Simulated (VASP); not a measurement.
# CaO (Fm-3m) in VASP: elastic constants with LDA

Aim: the elastic constants of CaO with LDA.

Program: VASP 6.6.1. These are calculated values, not measurements. Logs are shortened: lines on timing, memory, paths and dates and some standing lists are left out, and cuts for length are marked.

### 1 The cell of the first run

The structure is cubic, space group Fm-3m (No. 225). Conventional cell: a = 4.708 Å, b = 4.708 Å, c = 4.708 Å, α = 90.00°, β = 90.00°, γ = 90.00°. Ca (site symmetry m-3m) has 6 O at 2.35 Å within 3.1 Å. Within 3.1 Å of O (site symmetry m-3m) lie 6 Ca at 2.35 Å.

### 2 Elastic constants, LDA

Input file INCAR:

```
ALGO = Normal
EDIFF = 1E-8
ENCUT = 600
GGA = CA
IBRION = 6
ISIF = 3
ISMEAR = 0
LASPH = T
LCHARG = T
LREAL = F
LWAVE = F
NELM = 100
NFREE = 2
NSW = 1
POTIM = 0.015
PREC = Accurate
SIGMA = 0.01
```

Input file KPOINTS:

```
k-points
0
Gamma
  8 8 8
```

Input file POSCAR:

```
CaO
1.0
    2.3539498185      2.3539498185      0.0000000000
   -2.3539498185      2.3539498185      0.0000000000
    0.0000000000      2.3539498185      2.3539498185
Ca O
1 1
Direct
    0.0000000000      0.0000000000      0.0000000000
    0.5000000000      0.5000000000      0.0000000000
```

Potentials or basis: VASP PAW LDA potentials, release 64 (Ca_sv, O).

Run with:

```bash
cat potpaw_LDA.64/Ca_sv/POTCAR potpaw_LDA.64/O/POTCAR > POTCAR
mpirun -np 1 vasp_std > vasp.out
```

OUTCAR:

```text
EDIFF = 1E-8
   ENCUT = 600
   GGA = CA
   IBRION = 6
   ISIF = 3
   ISMEAR = 0
   LASPH = T
   LREAL = F
   NELM = 100
   NFREE = 2
   NSW = 1
   POTIM = 0.015
   PREC = Accurate

 ion  position               nearest neighbor table
   1  0.000  0.000  0.000-   2 2.35   2 2.35   2 2.35   2 2.35   2 2.35   2 2.35
   2  0.500  0.500  0.000-   1 2.35   1 2.35   1 2.35   1 2.35   1 2.35   1 2.35

  LATTYP: Found a face centered cubic cell.
 ALAT       =     4.7078996370

  Lattice vectors:

 A1 = (   0.0000000000,   2.3539498185,   2.3539498185)
 A2 = (   2.3539498185,   0.0000000000,   2.3539498185)
 A3 = (   2.3539498185,   2.3539498185,   0.0000000000)

Analysis of symmetry for initial positions (statically):
=====================================================================
 Subroutine PRICEL returns:
 Original cell was already a primitive cell.

 Routine SETGRP: Setting up the symmetry group for a
 face centered cubic supercell.

 Subroutine GETGRP returns: Found 48 space group operations
 (whereof 48 operations were pure point group operations)
 out of a pool of 48 trial point group operations.

The static configuration has the point symmetry O_h .

Analysis of symmetry for dynamics (positions and initial velocities):
=====================================================================
 Subroutine PRICEL returns:
 Original cell was already a primitive cell.

 Routine SETGRP: Setting up the symmetry group for a
 face centered cubic supercell.

 Subroutine GETGRP returns: Found 48 space group operations
 (whereof 48 operations were pure point group operations)
 out of a pool of 48 trial point group operations.

The dynamic configuration has the point symmetry O_h .

 Subroutine INISYM returns: Found 48 space group operations
 (whereof 48 operations are pure point group operations),
 and found     1 'primitive' translations

[... 354 lines left out ...]
     11       8.6352      0.00000
     12       8.6352      0.00000
[... 331 lines left out ...]
 k-point    24 :       0.5000    0.2500    0.1250
  band No.  band energies     occupation
      1     -34.2679      2.00000
      2     -16.6172      2.00000
      3     -15.7435      2.00000
      4     -15.5933      2.00000
      5     -11.7751      2.00000
      6       0.1828      2.00000
      7       1.1740      2.00000
      8       1.2164      2.00000
      9       9.2629      0.00000
     10       9.3374      0.00000
     11      11.4685      0.00000
     12      11.7761      0.00000

 [... further k-points ...]
[... 5 lines left out ...]
  --------------------------------------------------------------------------------------
  -------------------------------------------------------------------------------------
  Total        0.1429784      0.1355660      0.1355660      0.0000000      0.0000000      0.0000000
  in kB        8.7813120      8.3260668      8.3260668      0.0000000      0.0000000      0.0000000
  external PRESSURE =       8.4778152 kB  Pullay stress =       0.0000000 kB
[... 17 lines left out ...]
  FREE ENERGIE OF THE ION-ELECTRON SYSTEM (eV)
  ---------------------------------------------------
  free  energy   TOTEN  =       -14.2226384216 eV

  energy  without entropy=      -14.2226384216  energy(sigma->0) =      -14.22263842

 INTERNAL STRAIN TENSORS FROM STRAINED CELLS
 ============================================

 INTERNAL STRAIN TENSOR FOR ION    1 for displacements in x,y,z  (eV/Angst):
          X           Y           Z          XY          YZ          ZX
  --------------------------------------------------------------------------------
  x     0.00000    -0.00000    -0.00000     0.00000     0.00000     0.00000
  y     0.00000    -0.00000     0.00000     0.00000     0.00000     0.00000
  z     0.00000     0.00000     0.00000     0.00000     0.00000     0.00000

 INTERNAL STRAIN TENSORS FROM DISPLACED ATOMS
 ============================================

 INTERNAL STRAIN TENSOR FOR ION    1 for displacements in x,y,z  (eV/Angst):
          X           Y           Z          XY          YZ          ZX
  --------------------------------------------------------------------------------
  x     0.00000     0.00000     0.00000     0.00000     0.00000     0.00000
  y     0.00000     0.00000     0.00000     0.00000     0.00000     0.00000
  z     0.00000     0.00000     0.00000     0.00000     0.00000     0.00000

 INTERNAL STRAIN TENSOR FOR ION    2 for displacements in x,y,z  (eV/Angst):
          X           Y           Z          XY          YZ          ZX
  --------------------------------------------------------------------------------
  x     0.00000     0.00000     0.00000     0.00000     0.00000     0.00000
  y     0.00000     0.00000     0.00000     0.00000     0.00000     0.00000
  z     0.00000     0.00000     0.00000     0.00000     0.00000     0.00000

 Eigenvectors and eigenvalues of the dynamical matrix
 ----------------------------------------------------

   1 f  =    8.958456 THz    56.287640 2PiTHz  298.821934 cm-1    37.049181 meV
             X         Y         Z           dx          dy          dz
      0.000000  0.000000  0.000000     0.534393   -0.000000   -0.000000
      0.000000  2.353950  0.000000    -0.845236   -0.000000    0.000000
[... 21 lines left out ...]
   6 f/i=    0.002572 THz     0.016159 2PiTHz    0.085788 cm-1     0.010636 meV
             X         Y         Z           dx          dy          dz
      0.000000  0.000000  0.000000    -0.845236    0.000000   -0.000000
      0.000000  2.353950  0.000000    -0.534393    0.000000    0.000000

--------------------------------------------------------------------------------------------------------

 ELASTIC MODULI CONTR FROM IONIC RELAXATION (kBar)
 Direction    XX          YY          ZZ          XY          YZ          ZX
 --------------------------------------------------------------------------------
 XX           0.0000      0.0000      0.0000      0.0000      0.0000      0.0000
 YY           0.0000      0.0000      0.0000      0.0000      0.0000      0.0000
 ZZ           0.0000      0.0000      0.0000      0.0000      0.0000      0.0000
 XY           0.0000      0.0000      0.0000      0.0000      0.0000      0.0000
 YZ           0.0000      0.0000      0.0000      0.0000      0.0000      0.0000
 ZX           0.0000      0.0000      0.0000      0.0000      0.0000      0.0000
 --------------------------------------------------------------------------------

 TOTAL ELASTIC MODULI (kBar)
 Direction    XX          YY          ZZ          XY          YZ          ZX
 --------------------------------------------------------------------------------
 XX        2695.3011    623.9322    623.9322      0.0000     -0.0000      0.0000
 YY         623.9322   2695.3011    623.9322      0.0000      0.0000      0.0000
 ZZ         623.9322    623.9322   2695.3011      0.0000     -0.0000     -0.0000
 XY           0.0000      0.0000      0.0000    790.0742     -0.0000      0.0000
 YZ          -0.0000      0.0000     -0.0000     -0.0000    790.0742      0.0000
 ZX           0.0000      0.0000     -0.0000      0.0000      0.0000    790.0742
 --------------------------------------------------------------------------------
```

Run time: 2.9 min. Hardware: 1 thread of Intel Xeon 6975P-C (Granite Rapids), shared host; peak memory 0.25 GiB.

Results:

| Property | Result |
| --- | --- |
| Elastic constants C11, C12, C44 | 270, 63, 79 GPa |
| Voigt bulk modulus | 132 GPa |
| Highest phonon frequency at Γ, LO-TO splitting left out | 299 cm⁻¹ |

Phonon frequencies in cm⁻¹ (negative: imaginary):
```csv
q point,frequencies
"(0.000, 0.000, 0.000)",0 0 0 299 299 299
```

Elastic tensor in Voigt notation (GPa, in the Cartesian axes of the cell as first typed):
```
270  63  63   0   0   0
 63 270  63   0   0   0
 63  63 270   0   0   0
  0   0   0  79   0   0
  0   0   0   0  79   0
  0   0   0   0   0  79
```

Clamped-ion elastic tensor (GPa):
```
270  63  63   0   0   0
 63 270  63   0   0   0
 63  63 270   0   0   0
  0   0   0  79   0   0
  0   0   0   0  79   0
  0   0   0   0   0  79
```

On the elastic constants: the cell is under a pressure of 0.84 GPa, the mean of the first three numbers on the first "in kB" line of OUTCAR. That line isn't among those quoted here. With IBRION = 6, VASP's tables follow a convention in which the nine constants of the upper-left block (C11, C12, …, C33) lack the cell's pressure, while stability, moduli and sound speeds follow from the slopes of stress against strain, which include it. So 0.84 GPa was added to those nine, and the others, such as C44, are unchanged. The table in the OUTCAR excerpt is as VASP printed it.
